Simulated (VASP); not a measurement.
# Ge6Pd (Pm-3m) in VASP: further runs

Ge6Pd is run at these levels: PBE; tasks: single point.

Everything below comes from runs of VASP 6.6.1. Logs are shortened: lines on timing, memory, paths and dates and some standing lists are left out, and cuts for length are marked.

### 1 The cell of the first run

It takes space group Pm-3m (No. 221, cubic). The conventional cell has a = 5.261 Å, b = 5.261 Å, c = 5.261 Å, α = 90.00°, β = 90.00°, γ = 90.00°. Within 3.5 Å of Ge (site symmetry 4/mmm) lie 4 Ge at 2.63 Å and 2 Pd at 2.63 Å. Within 3.5 Å of Ge (site symmetry 4/mmm) lie 4 Ge at 2.63 Å. Within 3.5 Å of Pd (site symmetry m-3m) lie 6 Ge at 2.63 Å.

The cell was generated, and may not be a known phase.

### 2 Single point, PBE

INCAR reads:

```
PREC     = Accurate       # precision mode
ENCUT    = 500            # plane-wave cutoff, eV
EDIFF    = 1E-6           # SCF threshold, eV
ISMEAR   = 0              # smearing method
SIGMA    = 0.2            # smearing width, eV
LREAL    = False          # projectors in reciprocal space
LASPH    = True           # aspherical terms in the spheres
NELM     = 120            # most SCF steps
ALGO     = Normal         # electronic algorithm
ISIF     = 2              # what is computed and relaxed
LWAVE    = False          # write WAVECAR
LCHARG   = False          # write CHGCAR
GGA      = PE             # functional
NBANDS   = 56             # bands
GGA_COMPAT= False
```

KPOINTS reads:

```
Automatic mesh
0
Gamma
  3 3 3
```

POSCAR reads:

```
Ge6Pd
1.0
    5.2606119423      0.0000000000      0.0000000000
    0.0000000000      5.2606119423      0.0000000000
    0.0000000000      0.0000000000      5.2606119423
Ge Pd
6 1
Direct
    0.0000000000      0.5000000000      0.5000000000
    0.5000000000      0.0000000000      0.5000000000
    0.5000000000      0.5000000000      0.0000000000
    0.5000000000      0.0000000000      0.0000000000
    0.0000000000      0.5000000000      0.0000000000
    0.0000000000      0.0000000000      0.5000000000
    0.5000000000      0.5000000000      0.5000000000
```

Potentials or basis: VASP PAW PBE potentials, release 64 (Ge_d, Pd).

Command:

```sh
$ cat potpaw_PBE.64/Ge_d/POTCAR potpaw_PBE.64/Pd/POTCAR > POTCAR
$ mpirun -np 1 vasp_std > vasp.out
```

OUTCAR:

```text
PREC = Accurate
   ENCUT = 500
   EDIFF = 1E-6
   ISMEAR = 0
   LREAL = False
   LASPH = True
   NELM = 120
   ISIF = 2
   GGA = PE

 ion  position               nearest neighbor table
   1  0.000  0.500  0.500-   5 2.63   6 2.63   7 2.63   5 2.63   6 2.63   7 2.63
   2  0.500  0.000  0.500-   4 2.63   6 2.63   7 2.63   4 2.63   7 2.63   6 2.63
   3  0.500  0.500  0.000-   4 2.63   5 2.63   7 2.63   7 2.63   4 2.63   5 2.63
   4  0.500  0.000  0.000-   2 2.63   3 2.63   2 2.63   3 2.63
   5  0.000  0.500  0.000-   1 2.63   3 2.63   1 2.63   3 2.63
   6  0.000  0.000  0.500-   1 2.63   2 2.63   1 2.63   2 2.63
   7  0.500  0.500  0.500-   1 2.63   2 2.63   3 2.63   3 2.63   2 2.63   1 2.63

  LATTYP: Found a simple cubic cell.
 ALAT       =     5.2606119423

  Lattice vectors:

 A1 = (   5.2606119423,   0.0000000000,   0.0000000000)
 A2 = (   0.0000000000,   5.2606119423,   0.0000000000)
 A3 = (   0.0000000000,   0.0000000000,   5.2606119423)

Analysis of symmetry for initial positions (statically):
=====================================================================
 Subroutine PRICEL returns:
 Original cell was already a primitive cell.

 Routine SETGRP: Setting up the symmetry group for a
 simple cubic supercell.

 Subroutine GETGRP returns: Found 48 space group operations
 (whereof 48 operations were pure point group operations)
 out of a pool of 48 trial point group operations.

The static configuration has the point symmetry O_h .

Analysis of symmetry for dynamics (positions and initial velocities):
=====================================================================
 Subroutine PRICEL returns:
 Original cell was already a primitive cell.

 Routine SETGRP: Setting up the symmetry group for a
 simple cubic supercell.

 Subroutine GETGRP returns: Found 48 space group operations
 (whereof 48 operations were pure point group operations)
 out of a pool of 48 trial point group operations.

The dynamic configuration has the point symmetry O_h .

 Subroutine INISYM returns: Found 48 space group operations
 (whereof 48 operations are pure point group operations),
 and found     1 'primitive' translations

----------------------------------------------------------------------------------------

                                     Primitive cell

[... 80 lines left out ...]
   LREAL  =      F    real-space projection
   EDIFFG = 0.1E-04   stopping-criterion for IOM
   NSW    =      0    number of steps for IOM
   IBRION =     -1    ionic relax: 0-MD 1-quasi-New 2-CG
   NFREE  =      0    steps in history (QN), initial steepest desc. (CG)
   ISIF   =      2    stress and relaxation
   ISYM   =      2    0-nonsym 1-usesym 2-fastsym
   POTIM  = 0.5000    time-step for ionic-motion
   TEBEG  =    0.0;   TEEND  =   0.0 temperature during run
   PSTRESS=    0.0 pullay stress
   NELECT =      94.0000    total number of electrons
   NUPDOWN=      -1.0000    fix difference up-down
   EMIN   =  10.00;   EMAX   =-10.00  energy-range for DOS
   EFERMI =   0.00;   METHOD = LEGACY
   ISMEAR =     0;   SIGMA  =   0.20  broadening in eV -4-tet -1-fermi 0-gaus
   EFERMI_NEDOS =   21; number of points for ismear=-14 and -15
   IALGO  =     38    algorithm
   IMIX   =      4    mixing-type and parameters
     AMIX     =   0.40;   BMIX     =  1.00
     AMIX_MAG =   1.60;   BMIX_MAG =  1.00
  volume/ion in A,a.u.               =      20.80       140.35
  Fermi-wavevector in a.u.,A,eV,Ry     =   1.414972  2.673909 27.240847  2.002146
  Thomas-Fermi vector in A             =   2.536459
   LORBIT       =      0    0 simple, 1 ext, 2 COOP (PROOUT), +10 PAW based schemes
   GGA     = PE    functional components
   LHFCALC =     F    Hartree Fock is set to
   AEXX    =    0.0000 exact exchange contribution
   IVDW    =     0    specifies the selected vdW correction
   LEPSILON=     F    determine dielectric tensor
   LRPA    =     F    only Hartree local field effects (RPA)
 non-spin polarized calculation
 Gauss-broadening in eV      SIGMA  =   0.20
  energy-cutoff  :      500.00
  volume of cell :      145.58
 maximum number of plane-waves:      3743
 NGX is ok and might be reduce to    40

 number of electron      94.0000125 magnetization

 Free energy of the ion-electron system (eV)
  ---------------------------------------------------
  ext. energy  EPLUGINS =         0.00000000
  ---------------------------------------------------
  free energy    TOTEN  =       -29.65061255 eV

  energy without entropy =      -29.60110150  energy(sigma->0) =      -29.62585702

 E-fermi :   5.6030     XC(G=0): -10.6696

 val. band max:        5.3603945051   @ k =   0.3333   0.3333   0.0000
 cond. band min:       5.7202915023   @ k =   0.3333   0.0000   0.0000
 fundamental gap:      0.3598969972
 Fermi energy:         5.6030334230

 k-point     1 :       0.0000    0.0000    0.0000
  band No.  band energies     occupation
      1     -19.1837      2.00000
      2     -19.1770      2.00000
      3     -19.1770      2.00000
      4     -19.1414      2.00000
      5     -19.1321      2.00000
      6     -19.1321      2.00000
[... 225 lines left out ...]
     55      10.5472      0.00000
     56      10.5476      0.00000

------------------------ aborting loop because EDIFF is reached ----------------------------------------

  FORCE on cell =-STRESS in cart. coord.  units (eV):
  Direction    XX          YY          ZZ          XY          YZ          ZX
  --------------------------------------------------------------------------------------
  -------------------------------------------------------------------------------------
  Total        0.2666400      0.2666400      0.2666400     -0.0000000     -0.0000000     -0.0000000
  in kB        2.9344525      2.9344525      2.9344525     -0.0000000     -0.0000000     -0.0000000
  external PRESSURE =       2.9344525 kB  Pullay stress =       0.0000000 kB

 VOLUME and BASIS-vectors are now :
 -----------------------------------------------------------------------------
  energy-cutoff  :      500.00
  volume of cell :      145.58
      direct lattice vectors                 reciprocal lattice vectors
     5.260611942  0.000000000  0.000000000     0.190091953  0.000000000  0.000000000
     0.000000000  5.260611942  0.000000000     0.000000000  0.190091953  0.000000000
     0.000000000  0.000000000  5.260611942     0.000000000  0.000000000  0.190091953

 POSITION                                       TOTAL-FORCE (eV/Angst)
 -----------------------------------------------------------------------------------
      0.00000      2.63031      2.63031         0.000000      0.000000      0.000000
      2.63031      0.00000      2.63031         0.000000      0.000000      0.000000
      2.63031      2.63031      0.00000         0.000000      0.000000      0.000000
      2.63031      0.00000      0.00000         0.000000      0.000000      0.000000
      0.00000      2.63031      0.00000         0.000000      0.000000      0.000000
      0.00000      0.00000      2.63031         0.000000      0.000000      0.000000
      2.63031      2.63031      2.63031         0.000000      0.000000      0.000000
 -----------------------------------------------------------------------------------
    total drift:                               -0.000000      0.000000     -0.000000

  FREE ENERGIE OF THE ION-ELECTRON SYSTEM (eV)
  ---------------------------------------------------
  free  energy   TOTEN  =       -29.6506125487 eV

  energy  without entropy=      -29.6011014987  energy(sigma->0) =      -29.62585702
```

stdout:

```text
POSCAR found type information on POSCAR GePd
 POSCAR found :  2 types and       7 ions
 scaLAPACK will be used
 LDA part: xc-table for (Slater+PW92), standard interpolation
 POSCAR, INCAR and KPOINTS ok, starting setup
 FFT: planning ... GRIDC
 FFT: planning ... GRID_SOFT
 FFT: planning ... GRID
 WAVECAR not read
 entering main loop
```

Run time: 53 s. Hardware: 1 thread of Intel Xeon (Emerald Rapids), shared host; peak memory 0.24 GiB.

What came out:

| Item | Value |
| --- | --- |
| Free energy | -29.6506 eV |
| Pressure | 0.3 GPa |
| Band gap on the k mesh | zero (bands 47 and 48 overlap by 0.98 eV) |

Levels at points of the mesh, in eV from the Fermi level:
```csv
k point,band 43,band 44,band 45,band 46,band 47,band 48,band 49,band 50
"(0.00, 0.00, 0.00)",-2.60,-2.60,-2.60,-1.47,-1.47,0.41,0.41,0.41
```

Caveat: the k points lie up to 0.40 Å⁻¹ apart, too coarse for converged energies and pressures of a metal.

### 3 Single point, PBE

This run uses another cell than the first one, of 37.60 Å³/atom.

INCAR reads:

```
SYSTEM = Ge6Pd
PREC = Accurate ; ENCUT = 500
EDIFF = 1E-6 ; ISMEAR = 0
SIGMA = 0.2 ; LREAL = .FALSE.
LASPH = .TRUE. ; NELM = 120
ALGO = Normal ; ISIF = 2
LWAVE = .FALSE. ; LCHARG = .FALSE.
GGA = PE ; NBANDS = 56
GGA_COMPAT = .FALSE.
```

KPOINTS reads:

```
regular mesh
0
G
  3 3 3
  0 0 0
```

POSCAR reads:

```
Ge6Pd
1.0
    6.4084739932      0.0000000000      0.0000000000
    0.0000000000      6.4084739932      0.0000000000
    0.0000000000      0.0000000000      6.4084739932
Ge Pd
6 1
Direct
    0.2066482305      0.5000000000      0.5000000000
    0.5000000000      0.7933517695      0.5000000000
    0.5000000000      0.2066482305      0.5000000000
    0.7933517695      0.5000000000      0.5000000000
    0.5000000000      0.5000000000      0.2066482305
    0.5000000000      0.5000000000      0.7933517695
    0.0000000000      0.0000000000      0.0000000000
```

Potentials or basis: VASP PAW PBE potentials, release 64 (Ge_d, Pd).

Command:

```sh
$ cat potpaw_PBE.64/Ge_d/POTCAR potpaw_PBE.64/Pd/POTCAR > POTCAR
$ mpirun -np 1 vasp_std > vasp.out
```

Run time: 57 s. Hardware: 1 thread of Intel Xeon 8481C, shared host; peak memory 0.33 GiB.

The run converged. Its results:

```
Free energy            : -25.9184 eV
Pressure               : 0.3 GPa
Largest force          : 0.038 eV/Å
Band gap on the k mesh : zero (bands 47 and 48 overlap by 0.04 eV)
```

Forces in eV/Å, atoms in the order of the input:
```
Ge  -0.038  0.000  0.000
Ge   0.000  0.038  0.000
Ge   0.000 -0.038  0.000
Ge   0.038  0.000  0.000
Ge   0.000  0.000 -0.038
Ge   0.000  0.000  0.038
Pd   0.000  0.000  0.000
```

Levels at points of the mesh, in eV from the Fermi level:
```csv
k point,band 44,band 45,band 46,band 47,band 48,band 49,band 50,band 51
"(0.00, 0.00, 0.00)",-0.58,-0.58,0.14,0.14,0.14,0.16,0.16,0.16
```

The gap in the log of VASP goes by the Fermi energy; the results here count the filled bands.